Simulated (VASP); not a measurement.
# Eu2CoSi3: single point with PBE

The system is Eu2CoSi3.

```
CELL_PARAMETERS angstrom
3.98018 0.00000 0.00000
-1.99009 3.44694 0.00000
0.00000 0.00000 8.71531
ATOMIC_POSITIONS crystal
Eu 0.66667 0.33333 0.26022
Eu 0.66667 0.33333 0.73978
Co 0.00000 0.00000 0.50000
Si 0.33333 0.66667 0.00000
Si 0.33333 0.66667 0.50000
Si 0.00000 0.00000 0.00000
```

| Item | Value |
| --- | --- |
| Program | VASP 6.6.1 |
| Task | single point |
| Functional | PBE |
| Potentials or basis | VASP PAW PBE potentials, release 64 (Eu, Co, Si) |
| Cutoff | 520 eV |
| k mesh | 8 × 8 × 3 |
| Occupations | fermi-dirac, width 0.05 eV |
| Spin | collinear spin, ferromagnetic start |
| Starting moments | [7.0, 7.0, 2.0, 0.0, 0.0, 0.0] μB |

```json
{
  "Pressure": "0.7 GPa",
  "Largest force": "0.066 eV/Å",
  "Net moment": "13.50 μB per cell",
  "Site moments": "Eu +6.44; Co -0.13; Si -0.01, -0.02 (each value once) μB",
  "Valence electrons inside the program's atomic spheres": "Eu 14.72; Co 8.33; Si 1.69"
}
```

Forces on the atoms (eV/Å):
```
Eu   0.000  0.000 -0.066
Eu   0.000  0.000  0.066
Co   0.000  0.000  0.000
Si   0.000  0.000  0.000
Si   0.000  0.000  0.000
Si   0.000  0.000  0.000
```

Stress tensor (GPa, compression positive):
```
 1.22  0.00  0.00
 0.00  1.22  0.00
 0.00  0.00 -0.19
```

Levels at points of the mesh, in eV from the Fermi level:
Spin up:
| k point | band 30 | band 31 | band 32 | band 33 | band 34 | band 35 | band 36 | band 37 | band 38 | band 39 |
| --- | --- | --- | --- | --- | --- | --- | --- | --- | --- | --- |
| (0.00, 0.00, 0.00) | -0.31 | -0.29 | -0.29 | -0.11 | 0.44 | 0.66 | 0.70 | 0.70 | 1.86 | 1.86 |
| (0.50, 0.00, 0.00) | -0.34 | -0.34 | -0.31 | -0.30 | -0.30 | -0.09 | 0.20 | 0.36 | 2.02 | 2.37 |
Spin down:
| k point | band 17 | band 18 | band 19 | band 20 | band 21 | band 22 | band 23 | band 24 | band 25 | band 26 |
| --- | --- | --- | --- | --- | --- | --- | --- | --- | --- | --- |
| (0.00, 0.00, 0.00) | -1.19 | -1.16 | -1.16 | 0.03 | 0.76 | 0.76 | 0.78 | 1.95 | 1.95 | 2.78 |
| (0.50, 0.00, 0.00) | -1.66 | -1.18 | -1.13 | -1.10 | -0.68 | -0.13 | 0.49 | 2.32 | 2.33 | 3.24 |

Run time: 6.3 min on 1 thread of Intel(R) Xeon(R) 6975P-C (Granite Rapids), on a shared host, peak memory 0.41 GiB.

Caveat: spin-orbit coupling is left out, which moves the levels of the heavy elements; semilocal functionals describe open f shells poorly, which spoils levels, moments and volumes. The state reached can hang on the start; a lower one may exist.
